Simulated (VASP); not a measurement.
# Cs8HCl8 (a cell with a defect) in VASP: notebook

Cs8HCl8 (a cell with a defect) is run at these levels: PBE; tasks: single point.

All numbers are computed with VASP 6.6.1; they aren't measurements. Logs are shortened: lines on timing, memory, paths and dates and some standing lists are left out, and cuts for length are marked.

### 1 The cell of the first run

The cell holds a defect, 17 atoms: a = 8.406 Å, b = 9.398 Å, c = 9.398 Å, α = 78.46°, β = 63.43°, γ = 63.43°.

### 2 Single point, PBE, collinear spin

Input file INCAR:

```
SYSTEM = Cs8HCl8
PREC     = Accurate       ! precision mode
ENCUT    = 400            ! plane-wave cutoff, eV
EDIFF    = 1E-6           ! SCF threshold, eV
ISMEAR   = 0              ! smearing method
SIGMA    = 0.02           ! smearing width, eV
LREAL    = .False.        ! projectors in reciprocal space
LASPH    = .True.         ! aspherical terms in the spheres
NELM     = 200            ! most SCF steps
ALGO     = Normal         ! electronic algorithm
ISIF     = 2              ! what is computed and relaxed
LWAVE    = .False.        ! write WAVECAR
LCHARG   = .False.        ! write CHGCAR
ISPIN    = 2              ! spin polarisation
MAGMOM   = 0 0 0 0 0 0 0 0 0 0 0 0 0 0 0 0.14 0.59 ! initial moments
LORBIT   = 11             ! projections on sites
GGA      = PE             ! functional
NBANDS   = 82             ! bands
GGA_COMPAT= .False.
```

Input file KPOINTS:

```
regular mesh
0
Gamma
  2 2 2
  0 0 0
```

Input file POSCAR:

```
Cs8HCl8
1.0
    0.0000000000     -8.4058580770      0.0000000000
    0.0000000000     -4.2029290385     -8.4058580770
    8.4058580770     -4.2029290385      0.0000000000
Cs Cl H
8 8 1
Direct
    0.4831543624      0.0134452663      0.0064534756
    0.9961990107      0.0135825515      0.0064840495
    0.2464709707      0.5090452350     -0.0015132304
    0.7453399692      0.5090315540     -0.0014845599
    0.2538659921     -0.0041347355      0.5015265499
    0.5109532496      0.4896536394      0.4952184491
    0.7483229484     -0.0041630491      0.5014882432
    0.0037105076      0.4896814772      0.4951690787
    0.4996297179      0.2511094026      0.2491220980
   -0.0006744701      0.2505817944      0.2502754604
    0.2518118294      0.7518024861      0.2439029997
    0.7417744200      0.7455886053      0.2702100106
    0.2481949470      0.2509289332      0.7521002546
    0.4964599047      0.7512664314      0.7552837488
    0.7509934670      0.2452521778      0.7521775816
    0.0289164411      0.7343865366      0.7072593833
   -0.1169328569      0.7884687011     -0.0546985205
```

Potentials or basis: VASP PAW PBE potentials, release 64 (Cs_sv, Cl, H).

Launch:

```bash
> cat potpaw_PBE.64/Cs_sv/POTCAR potpaw_PBE.64/Cl/POTCAR potpaw_PBE.64/H/POTCAR > POTCAR
> mpirun -np 1 vasp_std > vasp.out
```

OUTCAR:

```text
SYSTEM = Cs8HCl8
   PREC = Accurate
   ENCUT = 400
   EDIFF = 1E-6
   ISMEAR = 0
   LREAL = .False.
   LASPH = .True.
   NELM = 200
   ISIF = 2
   ISPIN = 2
   LORBIT = 11
   GGA = PE

 ion  position               nearest neighbor table
   1  0.483  0.013  0.006-
   2  0.996  0.014  0.006-
   3  0.246  0.509  0.998-
   4  0.745  0.509  0.999-
   5  0.254  0.996  0.502-
   6  0.511  0.490  0.495-
[... 9 lines left out ...]
  16  0.029  0.734  0.707-
  17  0.883  0.788  0.945-

  LATTYP: Found a body centered tetragonal cell.
 ALAT       =    11.8876784959
 C/A-ratio  =     0.7071067812

  Lattice vectors:

 A1 = (   0.0000000000,   4.2029290385,  -8.4058580770)
 A2 = (   0.0000000000,   4.2029290385,   8.4058580770)
 A3 = (   8.4058580770,  -4.2029290385,   0.0000000000)

Analysis of symmetry for initial positions (statically):
=====================================================================
 Subroutine PRICEL returns:
 Original cell was already a primitive cell.

 Routine SETGRP: Setting up the symmetry group for a
 body centered tetragonal supercell.

 Subroutine GETGRP returns: Found  1 space group operations
 (whereof  1 operations were pure point group operations)
 out of a pool of 16 trial point group operations.

The static configuration has the point symmetry C_1 .

Analysis of symmetry for dynamics (positions and initial velocities):
=====================================================================
 Subroutine PRICEL returns:
 Original cell was already a primitive cell.

 Routine SETGRP: Setting up the symmetry group for a
 body centered tetragonal supercell.

 Subroutine GETGRP returns: Found  1 space group operations
 (whereof  1 operations were pure point group operations)
 out of a pool of 16 trial point group operations.

The dynamic configuration has the point symmetry C_1 .

Analysis of structural, dynamic, and magnetic symmetry:
=====================================================================
 Subroutine PRICEL returns:
 Original cell was already a primitive cell.

 Routine SETGRP: Setting up the symmetry group for a
 body centered tetragonal supercell.

 Subroutine GETGRP returns: Found  1 space group operations
 (whereof  1 operations were pure point group operations)
 out of a pool of 16 trial point group operations.

The overall configuration has the point symmetry C_1 .

 Subroutine INISYM returns: Found  1 space group operations
 (whereof  1 operations are pure point group operations),
 and found     1 'primitive' translations

----------------------------------------------------------------------------------------

                                     Primitive cell

  volume of cell :     593.9449

  direct lattice vectors                    reciprocal lattice vectors
     0.000000000 -8.405858077  0.000000000    -0.059482327 -0.118964654  0.059482327
     0.000000000 -4.202929038 -8.405858077     0.000000000  0.000000000 -0.118964654
     8.405858077 -4.202929038  0.000000000     0.118964654  0.000000000  0.000000000

  length of vectors
     8.405858077  9.398035035  9.398035035     0.145701350  0.118964654  0.118964654

  position of ions in fractional coordinates (direct lattice)
     0.483154362  0.013445266  0.006453476
     0.996199011  0.013582552  0.006484050
     0.246470971  0.509045235  0.998486770
     0.745339969  0.509031554  0.998515440
     0.253865992  0.995865264  0.501526550
     0.510953250  0.489653639  0.495218449
[... 9 lines left out ...]
     0.028916441  0.734386537  0.707259383
     0.883067143  0.788468701  0.945301480

  ion indices of the primitive-cell ions
   primitive index   ion index
                 1           1
                 2           2
                 3           3
                 4           4
                 5           5
                 6           6
[... 9 lines left out ...]
                16          16
[... 34 lines left out ...]
  0.500000  0.000000  0.500000      1.000000
  0.000000  0.500000  0.000000      1.000000
  0.000000  0.000000  0.500000      1.000000
  0.000000  0.500000  0.500000      1.000000
   k-points           NKPTS =      8   k-points in BZ     NKDIM =      8   number of bands    NBANDS=     82
   number of dos      NEDOS =    301   number of ions     NIONS =     17
   total plane-waves  NPLWV = 229376
   dimension x,y,z NGX =    56 NGY =   64 NGZ =   64
   dimension x,y,z NGXF=   112 NGYF=  128 NGZF=  128
   ions per type =               8   8   1
   NGX,Y,Z   is equivalent  to a cutoff of  11.08, 11.32, 11.32 a.u.
   NGXF,Y,Z  is equivalent  to a cutoff of  22.15, 22.64, 22.64 a.u.
 SYSTEM =  Cs8HCl8
   PREC   = accura    normal or accurate (medium, high low for compatibility)
   ISTART =      0    job   : 0-new  1-cont  2-samecut
   ICHARG =      2    charge: 1-file 2-atom 10-const
   ISPIN  =      2    spin polarized calculation?
   LNONCOLLINEAR =      F non collinear calculations
   LSORBIT =      F    spin-orbit coupling
[... 23 lines left out ...]
     AMIX_MAG =   1.60;   BMIX_MAG =  1.00
  volume/ion in A,a.u.               =      34.94       235.77
  Fermi-wavevector in a.u.,A,eV,Ry     =   0.984062  1.859608 13.175596  0.968379
  Thomas-Fermi vector in A             =   2.115267
   LORBIT       =     11    0 simple, 1 ext, 2 COOP (PROOUT), +10 PAW based schemes
   GGA     = PE    functional components
   LHFCALC =     F    Hartree Fock is set to
   AEXX    =    0.0000 exact exchange contribution
   IVDW    =     0    specifies the selected vdW correction
   LEPSILON=     F    determine dielectric tensor
   LRPA    =     F    only Hartree local field effects (RPA)
 spin polarized calculation
 Gauss-broadening in eV      SIGMA  =   0.02
  energy-cutoff  :      400.00
  volume of cell :      593.94
 maximum number of plane-waves:     10821
 NGX is ok and might be reduce to    56

 number of electron     128.9999997 magnetization       0.9999603

 Free energy of the ion-electron system (eV)
  ---------------------------------------------------
  ext. energy  EPLUGINS =         0.00000000
  ---------------------------------------------------
  free energy    TOTEN  =       -53.26365875 eV

  energy without entropy =      -53.26365875  energy(sigma->0) =      -53.26365875

 E-fermi :   1.2578     XC(G=0):  -8.0402

 val. band max:        1.1325369044   @ k =   0.5000   0.5000   0.0000
 cond. band min:       2.8406165151   @ k =   0.0000   0.0000   0.0000
 fundamental gap:      1.7080796107
 Fermi energy:         1.2577688063

 spin component 1

 k-point     1 :       0.0000    0.0000    0.0000
  band No.  band energies     occupation
      1     -20.0444      1.00000
      2     -19.9770      1.00000
      3     -19.9666      1.00000
      4     -19.9296      1.00000
      5     -19.8989      1.00000
      6     -19.8898      1.00000
[... 621 lines left out ...]
     75       6.1192      0.00000
     76       6.1335      0.00000
 Fermi energy:         1.2577688063

 spin component 2

 k-point     1 :       0.0000    0.0000    0.0000
  band No.  band energies     occupation
      1     -20.0413      1.00000
      2     -19.9748      1.00000
      3     -19.9646      1.00000
      4     -19.9231      1.00000
      5     -19.8979      1.00000
      6     -19.8816      1.00000
[... 621 lines left out ...]
     75       6.1230      0.00000
     76       6.1379      0.00000
 [bands above 76 left out]

------------------------ aborting loop because EDIFF is reached ----------------------------------------

  FORCE on cell =-STRESS in cart. coord.  units (eV):
  Direction    XX          YY          ZZ          XY          YZ          ZX
  --------------------------------------------------------------------------------------
  -------------------------------------------------------------------------------------
  Total        2.3292630      1.1573415      1.1255847     -0.0009169      0.0010218     -0.2757505
  in kB        6.2832298      3.1219502      3.0362854     -0.0024732      0.0027564     -0.7438420
  external PRESSURE =       4.1471551 kB  Pullay stress =       0.0000000 kB

 VOLUME and BASIS-vectors are now :
 -----------------------------------------------------------------------------
  energy-cutoff  :      400.00
  volume of cell :      593.94
      direct lattice vectors                 reciprocal lattice vectors
     0.000000000 -8.405858077  0.000000000    -0.059482327 -0.118964654  0.059482327
     0.000000000 -4.202929038 -8.405858077     0.000000000  0.000000000 -0.118964654
     8.405858077 -4.202929038  0.000000000     0.118964654  0.000000000  0.000000000

 POSITION                                       TOTAL-FORCE (eV/Angst)
 -----------------------------------------------------------------------------------
      0.05425     -4.14496     -0.11302        -0.011141     -0.006800      0.018675
      0.05450     -8.45825     -0.11417        -0.011158      0.005294      0.018753
      8.39314     -8.40785     -4.27896         0.001581      0.001435      0.001663
      8.39338    -12.60134     -4.27885         0.001400     -0.001897      0.001329
      4.21576     -8.42739     -8.37110        -0.007526      0.001223     -0.007633
      4.16274     -8.43435     -4.11596         0.002628      0.001662     -0.007137
[... 9 lines left out ...]
      5.94512     -6.30220     -6.17315         0.001980      0.000111     -0.018665
      7.94607    -14.70985     -6.62776         0.035377      0.001039      0.034137
 -----------------------------------------------------------------------------------
    total drift:                               -0.000526     -0.000046     -0.000049

  FREE ENERGIE OF THE ION-ELECTRON SYSTEM (eV)
  ---------------------------------------------------
  free  energy   TOTEN  =       -53.2636587463 eV

  energy  without entropy=      -53.2636587463  energy(sigma->0) =      -53.26365875

 total charge

# of ion       s       p       d       tot
------------------------------------------
    1        1.843   4.708   0.030   6.581
    2        1.843   4.708   0.030   6.581
    3        1.842   4.710   0.026   6.578
    4        1.842   4.710   0.026   6.578
    5        1.843   4.711   0.027   6.581
    6        1.843   4.711   0.029   6.583
[... 9 lines left out ...]
   16        1.601   3.507   0.000   5.108
   17        0.426   0.005   0.000   0.431
--------------------------------------------------
tot         27.903  65.982   0.223  94.108

 magnetization (x)

# of ion       s       p       d       tot
------------------------------------------
    1        0.001   0.006   0.004   0.011
    2        0.001   0.006   0.004   0.011
    3        0.000   0.002   0.001   0.003
    4        0.000   0.002   0.001   0.003
    5        0.000   0.000   0.000   0.001
    6        0.000   0.001   0.001   0.002
[... 9 lines left out ...]
   16        0.014   0.145   0.000   0.159
   17        0.283   0.001   0.000   0.284
--------------------------------------------------
tot          0.305   0.209   0.011   0.525
```

Wall time 7.8 min (1 thread of Intel Xeon 6975P-C (Granite Rapids), shared host); peak memory 0.87 GiB.

What came out:

```
Free energy                                           : -53.2637 eV
Pressure                                              : 0.4 GPa
Largest force                                         : 0.049 eV/Å
Band gap on the k mesh                                : 1.71 eV
Net moment                                            : 1.00 μB per cell
Site moments                                          : Cs +0.01, +0.00 (each value once); Cl +0.00, +0.04, +0.16 (each value once); H +0.28 μB
Valence electrons inside the program's atomic spheres : Cs 6.58; Cl 5.13, 5.14, 5.11 (each value once); H 0.43
```

Forces on the atoms (eV/Å):
```
Cs  -0.011 -0.007  0.019
Cs  -0.011  0.005  0.019
Cs   0.002  0.001  0.002
Cs   0.001 -0.002  0.001
Cs  -0.008  0.001 -0.008
Cs   0.003  0.002 -0.007
Cs  -0.007 -0.001 -0.008
Cs   0.003 -0.001 -0.007
Cl  -0.004  0.000 -0.004
Cl  -0.003  0.000 -0.003
Cl  -0.001  0.000 -0.002
Cl   0.005  0.000 -0.002
Cl  -0.005  0.000 -0.006
Cl  -0.001  0.000 -0.003
Cl  -0.001  0.000 -0.007
Cl   0.002  0.000 -0.019
H    0.035  0.001  0.034
```

Stress tensor (GPa, compression positive):
```
 0.63  0.00 -0.07
 0.00  0.31  0.00
-0.07  0.00  0.30
```

Levels at points of the mesh, in eV from the valence-band top:
Spin up:
```
           k point  band 61  band 62  band 63  band 64  band 65  band 66  band 67  band 68  band 69  band 70
(0.00, 0.00, 0.00)    -1.83    -1.74    -1.72    -1.70    -0.07     3.43     3.72     3.94     4.21     4.28
(0.50, 0.00, 0.00)    -1.89    -1.87    -1.85    -1.83    -0.01     4.57     4.59     4.63     4.87     4.89
(0.50, 0.50, 0.00)    -1.89    -1.87    -1.86    -1.83     0.00     4.56     4.61     4.64     4.84     4.89
(0.50, 0.50, 0.50)    -1.89    -1.87    -1.85    -1.83    -0.01     4.57     4.59     4.63     4.87     4.89
(0.50, 0.00, 0.50)    -1.89    -1.87    -1.86    -1.83     0.00     4.56     4.61     4.64     4.84     4.89
(0.00, 0.50, 0.00)    -1.82    -1.81    -1.78    -1.77    -0.01     4.05     4.20     4.34     4.45     4.52
(0.00, 0.00, 0.50)    -1.81    -1.81    -1.80    -1.77    -0.01     4.08     4.11     4.43     4.51     4.58
(0.00, 0.50, 0.50)    -1.81    -1.77    -1.76    -1.74    -0.04     4.11     4.19     4.24     4.31     4.44
```
Spin down:
```csv
k point,band 61,band 62,band 63,band 64,band 65,band 66,band 67,band 68
"(0.00, 0.00, 0.00)",-1.82,-1.73,-1.70,-1.69,1.71,3.47,3.73,4.02
"(0.50, 0.00, 0.00)",-1.88,-1.86,-1.85,-1.81,1.87,4.59,4.63,4.65
"(0.50, 0.50, 0.00)",-1.88,-1.86,-1.85,-1.80,1.87,4.58,4.64,4.66
"(0.50, 0.50, 0.50)",-1.88,-1.86,-1.85,-1.81,1.87,4.59,4.63,4.65
"(0.50, 0.00, 0.50)",-1.88,-1.86,-1.85,-1.80,1.87,4.58,4.64,4.66
"(0.00, 0.50, 0.00)",-1.81,-1.81,-1.76,-1.76,1.83,4.07,4.21,4.37
"(0.00, 0.00, 0.50)",-1.81,-1.80,-1.78,-1.76,1.83,4.09,4.12,4.50
"(0.00, 0.50, 0.50)",-1.81,-1.76,-1.76,-1.72,1.80,4.16,4.19,4.25
```

Caveat: the k points lie up to 0.46 Å⁻¹ apart; spin-orbit coupling is left out, which moves the levels of the heavy elements.

### 3 Single point, PBE, collinear spin

Input file INCAR:

```
SYSTEM = Cs8HCl8
PREC = Accurate
ENCUT = 400
EDIFF = 1E-6
ISMEAR = 0
SIGMA = 0.02
LREAL = .FALSE.
LASPH = .TRUE.
NELM = 200
ALGO = Normal
ISIF = 2
LWAVE = .FALSE.
LCHARG = .TRUE.
ISPIN = 2
MAGMOM = 0 0 0 0 0 0 0 0 0 0 0 0 0 0 0 0.14 0.59
LORBIT = 11
GGA = PE
LELF = .TRUE.
LVHAR = .TRUE.
NBANDS = 82
GGA_COMPAT = .FALSE.
```

Input file KPOINTS:

```
Automatic mesh
0
G
  2 2 2
  0 0 0
```

Input file POSCAR:

```
Cs8HCl8
1.0
    0.0000000000     -8.4058580770      0.0000000000
    0.0000000000     -4.2029290385     -8.4058580770
    8.4058580770     -4.2029290385      0.0000000000
Cs Cl H
8 8 1
Direct
    0.4831544219      0.0064534756      0.0134449094
    0.9961993675      0.0064841685      0.0135821946
    0.2538658731      0.5015266688     -0.0041346166
    0.7483228294      0.5014883622     -0.0041629301
    0.2464709707     -0.0015132304      0.5090452350
    0.5109532496      0.4952184491      0.4896536394
    0.7453400881     -0.0014845599      0.5090315540
    0.0037104481      0.4951690787      0.4896815961
    0.4996297179      0.2491220980      0.2511094026
   -0.0006744701      0.2502754604      0.2505817944
    0.2481949470      0.7521002546      0.2509289332
    0.7509933480      0.7521777006      0.2452522968
    0.2518118294      0.2439029997      0.7518024861
    0.4964599047      0.7552837488      0.7512664314
    0.7417744795      0.2702100106      0.7455887243
    0.0289163816      0.7072592644      0.7343867745
   -0.1169327975      0.9453012325     -0.2115311707
```

Potentials or basis: VASP PAW PBE potentials, release 64 (Cs_sv, Cl, H).

Launch:

```bash
> cat potpaw_PBE.64/Cs_sv/POTCAR potpaw_PBE.64/Cl/POTCAR potpaw_PBE.64/H/POTCAR > POTCAR
> mpirun -np 1 vasp_std > vasp.out
```

Run time: 23 min. Hardware: 1 thread of Oxide Virtual Turin-like, shared host; peak memory 0.84 GiB.

Results (log left out):

```
Free energy                                           : -53.2637 eV
Pressure                                              : 0.4 GPa
Largest force                                         : 0.049 eV/Å
Band gap on the k mesh                                : 1.71 eV
Net moment                                            : 1.00 μB per cell
Site moments                                          : Cs +0.01, +0.00 (each value once); Cl +0.00, +0.04, +0.16 (each value once); H +0.28 μB
Valence electrons inside the program's atomic spheres : Cs 6.58; Cl 5.13, 5.14, 5.11 (each value once); H 0.43
```

Forces on the atoms (eV/Å):
```
Cs  -0.019 -0.007  0.011
Cs  -0.019  0.005  0.011
Cs   0.008  0.001  0.008
Cs   0.008 -0.001  0.007
Cs  -0.002  0.001 -0.002
Cs   0.007  0.002 -0.003
Cs  -0.001 -0.002 -0.001
Cs   0.007 -0.001 -0.003
Cl   0.004  0.000  0.004
Cl   0.003  0.000  0.003
Cl   0.006  0.000  0.005
Cl   0.007  0.000  0.001
Cl   0.002  0.000  0.001
Cl   0.003  0.000  0.001
Cl   0.002  0.000 -0.005
Cl   0.019  0.000 -0.002
H   -0.034  0.001 -0.035
```

Stress tensor (GPa, compression positive):
```
 0.30  0.00 -0.07
 0.00  0.31  0.00
-0.07  0.00  0.63
```

Levels at points of the mesh, in eV from the valence-band top:
Spin up:
```csv
k point,band 61,band 62,band 63,band 64,band 65,band 66,band 67,band 68,band 69,band 70
"(0.00, 0.00, 0.00)",-1.83,-1.74,-1.72,-1.70,-0.07,3.43,3.72,3.94,4.21,4.28
"(0.50, 0.00, 0.00)",-1.89,-1.87,-1.85,-1.83,-0.01,4.57,4.59,4.63,4.87,4.89
"(0.50, 0.50, 0.00)",-1.89,-1.87,-1.86,-1.83,0.00,4.56,4.61,4.64,4.84,4.89
"(0.50, 0.50, 0.50)",-1.89,-1.87,-1.85,-1.83,-0.01,4.57,4.59,4.63,4.87,4.89
"(0.50, 0.00, 0.50)",-1.89,-1.87,-1.86,-1.83,0.00,4.56,4.61,4.64,4.84,4.89
"(0.00, 0.50, 0.00)",-1.81,-1.81,-1.80,-1.77,-0.01,4.08,4.11,4.43,4.51,4.58
"(0.00, 0.00, 0.50)",-1.82,-1.81,-1.78,-1.77,-0.01,4.05,4.20,4.34,4.45,4.52
"(0.00, 0.50, 0.50)",-1.81,-1.77,-1.76,-1.74,-0.04,4.11,4.19,4.24,4.31,4.44
```
Spin down:
| k point | band 62 | band 63 | band 64 | band 65 | band 66 | band 67 |
| --- | --- | --- | --- | --- | --- | --- |
| (0.00, 0.00, 0.00) | -1.73 | -1.70 | -1.69 | 1.71 | 3.47 | 3.73 |
| (0.50, 0.00, 0.00) | -1.86 | -1.85 | -1.81 | 1.87 | 4.59 | 4.63 |
| (0.50, 0.50, 0.00) | -1.86 | -1.85 | -1.80 | 1.87 | 4.58 | 4.64 |
| (0.50, 0.50, 0.50) | -1.86 | -1.85 | -1.81 | 1.87 | 4.59 | 4.63 |
| (0.50, 0.00, 0.50) | -1.86 | -1.85 | -1.80 | 1.87 | 4.58 | 4.64 |
| (0.00, 0.50, 0.00) | -1.80 | -1.78 | -1.76 | 1.83 | 4.09 | 4.12 |
| (0.00, 0.00, 0.50) | -1.81 | -1.76 | -1.76 | 1.83 | 4.07 | 4.21 |
| (0.00, 0.50, 0.50) | -1.76 | -1.76 | -1.72 | 1.80 | 4.16 | 4.19 |

Caveat: the k points lie up to 0.46 Å⁻¹ apart; spin-orbit coupling is left out, which moves the levels of the heavy elements.
